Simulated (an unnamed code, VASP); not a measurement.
# Sn in VASP and in the unnamed code

File INCAR:

```
PREC = Accurate
ENCUT = 400
EDIFF = 1E-6
ISMEAR = 1
SIGMA = 0.001
LREAL = False
LASPH = True
NELM = 120
ALGO = Normal
ISIF = 2
LWAVE = False
LCHARG = True
LDIPOL = True
IDIPOL = 3
DIPOL = 0.5 0.5 0.500
GGA = PE
LELF = True
LVHAR = True
LVACPOTAV = True
NBANDS = 36
GGA_COMPAT = False
NELMDL = -8
```

The input KPOINTS:

```
regular mesh
0
Gamma
  7 7 1
```

Contents of POSCAR:

```
Sn
1.0
    4.7064645918      0.0000000000      0.0000000000
    0.0000000000      4.7064645918      0.0000000000
    0.0000000000      0.0000000000     20.9920000000
Sn
4
Direct
    0.0000000000      0.2500000000      0.3810985246
    0.5000000000      0.2500000000      0.4603661749
    0.5000000000      0.7500000000      0.5396338251
    0.0000000000      0.7500000000      0.6189014754
```

Input for the unnamed code:

```yaml
crystal:
  lattice:
    - [4.7064645918, 0.0, 0.0]
    - [0.0, 4.7064645918, 0.0]
    - [0.0, 0.0, 20.992]
  atoms:
    - { symbol: Sn, position: [0.0, 0.25, 0.3810985246] }
    - { symbol: Sn, position: [0.5, 0.25, 0.4603661749] }
    - { symbol: Sn, position: [0.5, 0.75, 0.5396338251] }
    - { symbol: Sn, position: [0.0, 0.75, 0.6189014754] }
kpoints:
  mp_grid: { grid: [7, 7, 1] }
scf:
  occupations: { method: methfessel_paxton, width: 0.001 }
  mixing: { preconditioner: resta }
hamiltonian:
  xc: pbe
  pseudopotentials: { kind: all_electron, lapw: { basis_error: 0.001 } }
output:
  forces: true
  stress: true
  eigenvalues: true
  populations: true
efield:
  axis: 3
  amplitude: 0
  dipole_correction: true
```

Alike in both runs: task single point; functional PBE; k mesh 7 × 7 × 1; occupations methfessel-paxton of order 1, width 0.001 eV; no spin polarisation.

```csv
,VASP,unnamed code
version,VASP 6.6.1,unnamed code
potentials or method,"VASP PAW PBE potentials, release 64 (Sn_d), cutoff 400 eV","all-electron LAPW, scalar-relativistic"
```

The unnamed code gave:

| Item | Value |
| --- | --- |
| gap on the k mesh at the Fermi level (eV) | none |
| rms of the force components (eV/Å) | 0.099 |

Question: Which values does VASP return?

Answer: gap on the k mesh at the Fermi level (eV): none; rms of the force components (eV/Å): 0.100.

Atom by atom the forces differ by 0.002 eV/Å (rms over components). A gap of «none» marks a metal or a gap that the smearing closes. The unnamed code ran all-electron here, and VASP with PAW potentials.

Cost of the runs:

|  | VASP | unnamed code |
| --- | --- | --- |
| wall time | not given | 86 s |
| run on | 1 core | 2 threads |
| processor | Intel Xeon 6975P-C (Granite Rapids) | Arm Neoverse V2 |
| launch command | `mpirun -np 1 vasp_std > vasp.out` | `dft run input.yaml --threads 2 --pin off --max-ram 4096MiB --backend cpu --events-out ev --progress --plain --runs-dir out` |

Each time is that of a single run on a host shared with other jobs, which can slow it. A run may also have computed things that aren't shown. The unnamed code was a development build. These times show the scale of the cost.
